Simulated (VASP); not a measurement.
# Ge (Fd-3m) in VASP: a series of runs

The runs below take Ge through single point, relaxation of volume and atoms at fixed shape, with PBEsol.

All numbers are computed with VASP 6.6.1; they aren't measurements. Logs are shortened: lines on timing, memory, paths and dates and some standing lists are left out, and cuts for length are marked.

**What was measured.**

From “Electronic and optical properties of SixGe1-x-ySny alloys lattice-matched to Ge”, 2021, arxiv:2109.02782, for a bulk crystal of Ge at 300 K: band gap 0.807 eV (direct).

The runs below are set against these values where they give the same quantity.

## 1. The cell of the first run

Symmetry: Fd-3m, No. 227, cubic system. The conventional cell has a = 5.676 Å, b = 5.676 Å, c = 5.676 Å, α = 90.00°, β = 90.00°, γ = 90.00°. Ge (site symmetry -43m) has 4 Ge at 2.46 Å within 3.2 Å.

## 2. Single point, PBEsol

INCAR reads:

```
SYSTEM = Ge
ALGO     = Normal         ! electronic algorithm
EDIFF    = 1E-6           ! SCF threshold, eV
ENCUT    = 520            ! plane-wave cutoff, eV
GGA      = PS             ! functional
ISIF     = 2              ! what is computed and relaxed
ISMEAR   = 1              ! smearing method
LASPH    = .TRUE.         ! aspherical terms in the spheres
LCHARG   = .FALSE.        ! write CHGCAR
LREAL    = .FALSE.        ! projectors in reciprocal space
LWAVE    = .FALSE.        ! write WAVECAR
NBANDS   = 21             ! bands
NELM     = 80             ! most SCF steps
PREC     = Accurate       ! precision mode
SIGMA    = 0.02           ! smearing width, eV
```

KPOINTS reads:

```
k-points
0
G
  8 8 8
  0 0 0
```

POSCAR reads:

```
Ge
1.0
    0.0000000000      2.8378578347      2.8378578347
    2.8378578347      0.0000000000      2.8378578347
    2.8378578347      2.8378578347      0.0000000000
Ge
2
Direct
    0.0000000000      0.0000000000      0.0000000000
    0.2500000000      0.2500000000      0.2500000000
```

Potentials or basis: VASP PAW PBE potentials, release 64 (Ge_d).

Started as:

```bash
$ cat potpaw_PBE.64/Ge_d/POTCAR > POTCAR
$ mpirun -np 1 vasp_std > vasp.out
```

OUTCAR:

```text
SYSTEM = Ge
   EDIFF = 1E-6
   ENCUT = 520
   GGA = PS
   ISIF = 2
   ISMEAR = 1
   LASPH = .TRUE.
   LREAL = .FALSE.
   NELM = 80
   PREC = Accurate

 ion  position               nearest neighbor table
   1  0.000  0.000  0.000-   2 2.46   2 2.46   2 2.46   2 2.46
   2  0.250  0.250  0.250-   1 2.46   1 2.46   1 2.46   1 2.46

  LATTYP: Found a face centered cubic cell.
 ALAT       =     5.6757156694

  Lattice vectors:

 A1 = (   0.0000000000,   2.8378578347,   2.8378578347)
 A2 = (   2.8378578347,   0.0000000000,   2.8378578347)
 A3 = (   2.8378578347,   2.8378578347,   0.0000000000)

Analysis of symmetry for initial positions (statically):
=====================================================================
 Subroutine PRICEL returns:
 Original cell was already a primitive cell.

 Routine SETGRP: Setting up the symmetry group for a
 face centered cubic supercell.

 Subroutine GETGRP returns: Found 48 space group operations
 (whereof 24 operations were pure point group operations)
 out of a pool of 48 trial point group operations.

The static configuration has the point symmetry T_d .
 The point group associated with its full space group is O_h .

Analysis of symmetry for dynamics (positions and initial velocities):
=====================================================================
 Subroutine PRICEL returns:
 Original cell was already a primitive cell.

 Routine SETGRP: Setting up the symmetry group for a
 face centered cubic supercell.

 Subroutine GETGRP returns: Found 48 space group operations
 (whereof 24 operations were pure point group operations)
 out of a pool of 48 trial point group operations.

The dynamic configuration has the point symmetry T_d .
 The point group associated with its full space group is O_h .

 Subroutine INISYM returns: Found 48 space group operations
 (whereof 24 operations are pure point group operations),
 and found     1 'primitive' translations

----------------------------------------------------------------------------------------

                                     Primitive cell

  volume of cell :      45.7090

  direct lattice vectors                    reciprocal lattice vectors
     0.000000000  2.837857835  2.837857835    -0.176189235  0.176189235  0.176189235
     2.837857835  0.000000000  2.837857835     0.176189235 -0.176189235  0.176189235
     2.837857835  2.837857835  0.000000000     0.176189235  0.176189235 -0.176189235

  length of vectors
     4.013337038  4.013337038  4.013337038     0.305168706  0.305168706  0.305168706

  position of ions in fractional coordinates (direct lattice)
     0.000000000  0.000000000  0.000000000
     0.250000000  0.250000000  0.250000000

  ion indices of the primitive-cell ions
   primitive index   ion index
                 1           1
                 2           2

----------------------------------------------------------------------------------------

 KPOINTS: k-points

Automatic generation of k-mesh.
 Grid dimensions read from file:
 generate k-points for:    8    8    8

 Generating k-lattice:

  Cartesian coordinates                     Fractional coordinates (reciprocal lattice)
    -0.022023654  0.022023654  0.022023654     0.125000000  0.000000000  0.000000000
     0.022023654 -0.022023654  0.022023654     0.000000000  0.125000000  0.000000000
     0.022023654  0.022023654 -0.022023654     0.000000000  0.000000000  0.125000000

  Length of vectors
     0.038146088  0.038146088  0.038146088

  Shift w.r.t. Gamma in fractional coordinates (k-lattice)
     0.000000000  0.000000000  0.000000000

 Subroutine IBZKPT returns following result:
 ===========================================

 Found     29 irreducible k-points:

 Following reciprocal coordinates:
            Coordinates               Weight
  0.000000  0.000000  0.000000      1.000000
  0.125000  0.000000  0.000000      8.000000
  0.250000  0.000000  0.000000      8.000000
  0.375000  0.000000  0.000000      8.000000
  0.500000  0.000000  0.000000      4.000000
  0.125000  0.125000  0.000000      6.000000
[... 16 lines left out ...]
  0.500000  0.250000  0.125000     48.000000
 -0.375000  0.250000  0.125000     24.000000
 [... further k-points ...]
   k-points           NKPTS =     29   k-points in BZ     NKDIM =     29   number of bands    NBANDS=     21
   number of dos      NEDOS =    301   number of ions     NIONS =      2
   total plane-waves  NPLWV =  27000
   dimension x,y,z NGX =    30 NGY =   30 NGZ =   30
   dimension x,y,z NGXF=    60 NGYF=   60 NGZF=   60
   ions per type =               2
   NGX,Y,Z   is equivalent  to a cutoff of  12.43, 12.43, 12.43 a.u.
   NGXF,Y,Z  is equivalent  to a cutoff of  24.85, 24.85, 24.85 a.u.
 SYSTEM =  Ge
   PREC   = accura    normal or accurate (medium, high low for compatibility)
   ISTART =      0    job   : 0-new  1-cont  2-samecut
   ICHARG =      2    charge: 1-file 2-atom 10-const
   ISPIN  =      1    spin polarized calculation?
   LNONCOLLINEAR =      F non collinear calculations
   LSORBIT =      F    spin-orbit coupling
   LASPH  =      T    aspherical Exc in radial PAW
   ENCUT  =  520.0 eV  38.22 Ry    6.18 a.u.   7.46  7.46  7.46*2*pi/ulx,y,z
   NELM   =     80;   NELMIN=  2; NELMDL= -5     # of ELM steps
   EDIFF  = 0.1E-05   stopping-criterion for ELM
   LREAL  =      F    real-space projection
   EDIFFG = 0.1E-04   stopping-criterion for IOM
   NSW    =      0    number of steps for IOM
   IBRION =     -1    ionic relax: 0-MD 1-quasi-New 2-CG
   NFREE  =      0    steps in history (QN), initial steepest desc. (CG)
   ISIF   =      2    stress and relaxation
   ISYM   =      2    0-nonsym 1-usesym 2-fastsym
   POTIM  = 0.5000    time-step for ionic-motion
   TEBEG  =    0.0;   TEEND  =   0.0 temperature during run
   PSTRESS=    0.0 pullay stress
   NELECT =      28.0000    total number of electrons
   NUPDOWN=      -1.0000    fix difference up-down
   EMIN   =  10.00;   EMAX   =-10.00  energy-range for DOS
   EFERMI =   0.00;   METHOD = LEGACY
   ISMEAR =     1;   SIGMA  =   0.02  broadening in eV -4-tet -1-fermi 0-gaus
   EFERMI_NEDOS =   21; number of points for ismear=-14 and -15
   IALGO  =     38    algorithm
   IMIX   =      4    mixing-type and parameters
     AMIX     =   0.40;   BMIX     =  1.00
     AMIX_MAG =   1.60;   BMIX_MAG =  1.00
  volume/ion in A,a.u.               =      22.85       154.23
  Fermi-wavevector in a.u.,A,eV,Ry     =   1.390359  2.627397 26.301388  1.933097
  Thomas-Fermi vector in A             =   2.514301
   LORBIT       =      0    0 simple, 1 ext, 2 COOP (PROOUT), +10 PAW based schemes
   GGA     = PS    functional components
   LHFCALC =     F    Hartree Fock is set to
   AEXX    =    0.0000 exact exchange contribution
   IVDW    =     0    specifies the selected vdW correction
   LEPSILON=     F    determine dielectric tensor
   LRPA    =     F    only Hartree local field effects (RPA)
 non-spin polarized calculation
 Methfessel and Paxton  Order N= 1 SIGMA  =   0.02
  energy-cutoff  :      520.00
  volume of cell :       45.71
 maximum number of plane-waves:      1249
 NGX is ok and might be reduce to    30

 number of electron      28.0000014 magnetization

 Free energy of the ion-electron system (eV)
  ---------------------------------------------------
  ext. energy  EPLUGINS =         0.00000000
  ---------------------------------------------------
  free energy    TOTEN  =        -9.86307101 eV

  energy without entropy =       -9.86304185  energy(sigma->0) =       -9.86306129

 E-fermi :   4.7767     XC(G=0): -10.0822

 val. band max:        4.7727105459   @ k =   0.0000   0.0000   0.0000
 cond. band min:       4.8659275524   @ k =   0.5000   0.0000   0.0000
 fundamental gap:      0.0932170065
 Fermi energy:         4.7767357282

 k-point     1 :       0.0000    0.0000    0.0000
  band No.  band energies     occupation
      1     -19.9752      2.00000
      2     -19.9752      2.00000
      3     -19.9752      2.00000
      4     -19.9394      2.00000
      5     -19.9394      2.00000
      6     -19.7324      2.00000
[... 13 lines left out ...]
     20      14.2257      0.00000
     21      14.2257      0.00000

 k-point     2 :       0.1250    0.0000    0.0000
  band No.  band energies     occupation
      1     -19.9832      2.00000
      2     -19.9832      2.00000
      3     -19.9728      2.00000
      4     -19.9283      2.00000
      5     -19.9283      2.00000
      6     -19.7443      2.00000
[... 13 lines left out ...]
     20      13.2943      0.00000
     21      13.2943      0.00000

 k-point     3 :       0.2500    0.0000    0.0000
  band No.  band energies     occupation
      1     -19.9931      2.00000
      2     -19.9931      2.00000
      3     -19.9667      2.00000
      4     -19.9114      2.00000
      5     -19.9114      2.00000
      6     -19.7578      2.00000
[... 13 lines left out ...]
     20      13.0385      0.00000
     21      13.0385      0.00000

 k-point     4 :       0.3750    0.0000    0.0000
  band No.  band energies     occupation
      1     -19.9980      2.00000
      2     -19.9980      2.00000
      3     -19.9605      2.00000
      4     -19.9011      2.00000
      5     -19.9011      2.00000
      6     -19.7650      2.00000
[... 13 lines left out ...]
     20      14.2042      0.00000
     21      14.2042      0.00000

 k-point     5 :       0.5000    0.0000    0.0000
  band No.  band energies     occupation
      1     -19.9993      2.00000
      2     -19.9993      2.00000
      3     -19.9578      2.00000
      4     -19.8983      2.00000
      5     -19.8983      2.00000
      6     -19.7666      2.00000
[... 13 lines left out ...]
     20      15.6799      0.00000
     21      15.8863      0.00000
[... 382 lines left out ...]
     20      16.1895      0.00000
     21      17.5078      0.00000

 k-point    22 :       0.3750    0.2500    0.1250
  band No.  band energies     occupation
      1     -20.0033      2.00000
      2     -20.0009      2.00000
      3     -19.9587      2.00000
      4     -19.9039      2.00000
      5     -19.8759      2.00000
      6     -19.8077      2.00000
[... 13 lines left out ...]
     20      14.7210      0.00000
     21      15.0589      0.00000

 k-point    23 :       0.5000    0.2500    0.1250
  band No.  band energies     occupation
      1     -20.0150      2.00000
      2     -20.0072      2.00000
      3     -19.9373      2.00000
      4     -19.8892      2.00000
      5     -19.8635      2.00000
      6     -19.8162      2.00000
[... 13 lines left out ...]
     20      14.2973      0.00000
     21      16.1401      0.00000

 k-point    24 :      -0.3750    0.2500    0.1250
  band No.  band energies     occupation
      1     -20.0201      2.00000
      2     -20.0086      2.00000
      3     -19.9276      2.00000
      4     -19.8784      2.00000
      5     -19.8649      2.00000
      6     -19.8112      2.00000
[... 13 lines left out ...]
     20      15.5762      0.00000
     21      16.1144      0.00000

 [... further k-points ...]

------------------------ aborting loop because EDIFF is reached ----------------------------------------

  FORCE on cell =-STRESS in cart. coord.  units (eV):
  Direction    XX          YY          ZZ          XY          YZ          ZX
  --------------------------------------------------------------------------------------
  -------------------------------------------------------------------------------------
  Total       -0.1184881     -0.1184881     -0.1184881      0.0000000     -0.0000000     -0.0000000
  in kB       -4.1532055     -4.1532055     -4.1532055      0.0000000     -0.0000000     -0.0000000
  external PRESSURE =      -4.1532055 kB  Pullay stress =       0.0000000 kB

 VOLUME and BASIS-vectors are now :
 -----------------------------------------------------------------------------
  energy-cutoff  :      520.00
  volume of cell :       45.71
      direct lattice vectors                 reciprocal lattice vectors
     0.000000000  2.837857835  2.837857835    -0.176189235  0.176189235  0.176189235
     2.837857835  0.000000000  2.837857835     0.176189235 -0.176189235  0.176189235
     2.837857835  2.837857835  0.000000000     0.176189235  0.176189235 -0.176189235

 POSITION                                       TOTAL-FORCE (eV/Angst)
 -----------------------------------------------------------------------------------
      0.00000      0.00000      0.00000        -0.000000      0.000000     -0.000000
      1.41893      1.41893      1.41893         0.000000     -0.000000      0.000000
 -----------------------------------------------------------------------------------
    total drift:                                0.000000     -0.000000      0.000000

  FREE ENERGIE OF THE ION-ELECTRON SYSTEM (eV)
  ---------------------------------------------------
  free  energy   TOTEN  =        -9.8630710137 eV

  energy  without entropy=       -9.8630418450  energy(sigma->0) =       -9.86306129
```

It took 30 s on 1 thread of Intel Xeon Platinum 8259CL at 2.50GHz (Skylake/Cascade Lake), shared host; peak memory 0.17 GiB.

What came out:

```yaml
Free_energy: -9.8631 eV
Pressure: -0.4 GPa
Band_gap_on_the_k_mesh: zero (filled and empty bands touch)
```

Caveat: semilocal functionals underestimate gaps, and a narrow one can read as zero; the PAW data sets were made with another functional, which shifts forces and pressure a little.

## 3. Relaxation of volume and atoms at fixed shape, PBEsol

This run uses another cell than the first one, of 22.64 Å³/atom.

INCAR reads:

```
SYSTEM = Ge
ALGO = Normal ; EDIFF = 1E-7
EDIFFG = -0.02 ; ENCUT = 600
GGA = PS ; IBRION = 2
ISIF = 8 ; ISMEAR = 1
LASPH = .True. ; LCHARG = .False.
LREAL = .False. ; LWAVE = .False.
NELM = 100 ; NSW = 80
PREC = Accurate ; SIGMA = 0.02
```

KPOINTS reads:

```
k-points
0
Gamma
  8 8 8
  0 0 0
```

POSCAR reads:

```
Ge
1.0
    0.0000000000      2.8289100000      2.8289100000
    2.8289100000      0.0000000000      2.8289100000
    2.8289100000      2.8289100000      0.0000000000
Ge
2
Direct
    0.0000000000      0.0000000000      0.0000000000
    0.2500000000      0.2500000000      0.2500000000
```

Potentials or basis: VASP PAW PBE potentials, release 64 (Ge_d).

Started as:

```bash
$ cat potpaw_PBE.64/Ge_d/POTCAR > POTCAR
$ mpirun -np 1 vasp_std > vasp.out
```

Wall time 45 s (1 thread of Intel Xeon Platinum 8259CL at 2.50GHz (Skylake/Cascade Lake), shared host); peak memory 0.18 GiB.

The run converged. Its results:

| Item | Value |
| --- | --- |
| Free energy | -9.8631 eV |
| Relaxed volume | 22.91 Å³/atom |
| Relaxed cell | a = 4.017 Å, b = 4.017 Å, c = 4.017 Å, α = 60.00°, β = 60.00°, γ = 60.00° |
| Space group after relaxing (to 0.1 Å) | Fd-3m (No. 227) |
| Energy gained by relaxing | 0.3 meV/atom |
| Ionic steps | 2 |
| Pressure after relaxing | -0.1 GPa |
| Band gap on the k mesh | zero (filled and empty bands touch) |

The path:
| step | energy change (eV) | largest force (eV/Å) | pressure (GPa) | volume (Å³) |
| --- | --- | --- | --- | --- |
| 1 | 0.0000 | 0.0000 | 0.59 | 45.28 |
| 2 | -0.0007 | 0.0000 | -0.11 | 45.83 |

Final structure:
```yaml
crystal:
  lattice:
    - [0.00000, 2.84026, 2.84026]
    - [2.84026, 0.00000, 2.84026]
    - [2.84026, 2.84026, 0.00000]
  atoms:
    - { symbol: Ge, position: [0.00000, 0.00000, 0.00000] }
    - { symbol: Ge, position: [0.25000, 0.25000, 0.25000] }
```

Levels at points of the mesh, in eV from the Fermi level:
```tsv
k point	band 11	band 12	band 13	band 14	band 15	band 16	band 17	band 18
(0.00, 0.00, 0.00)	-12.71	-0.12	0.00	0.00	0.00	2.52	2.52	2.52
(0.50, 0.00, 0.00)	-10.64	-7.58	-1.39	-1.39	0.08	3.70	3.70	6.95
(0.50, 0.50, 0.00)	-8.86	-8.86	-3.05	-3.05	0.68	0.68	9.39	9.39
```

Caveat: semilocal functionals underestimate gaps, and a narrow one can read as zero; the PAW data sets were made with another functional, which shifts forces and pressure a little. Zero-point motion and thermal expansion aren't in these numbers.

## 4. How close it comes

Step 2. Measured gap of Ge: 0.807 eV (direct; 300 K; “Electronic and optical properties of SixGe1-x-ySny alloys lattice-matched to Ge”, 2021, arxiv:2109.02782). This calculation gives 0.00 eV (-0.81 eV). 3 values of this kind are on record (0.666 to 0.807 eV); this one was drawn at random among those near their median. Spin-orbit coupling on Ge is left out. The value is that of PBEsol on a finite k mesh, which can miss the band edges, without temperature or zero-point motion. Semilocal functionals fall short of measured gaps as a rule.

The gap in the log of VASP goes by the Fermi energy; the results here count the filled bands.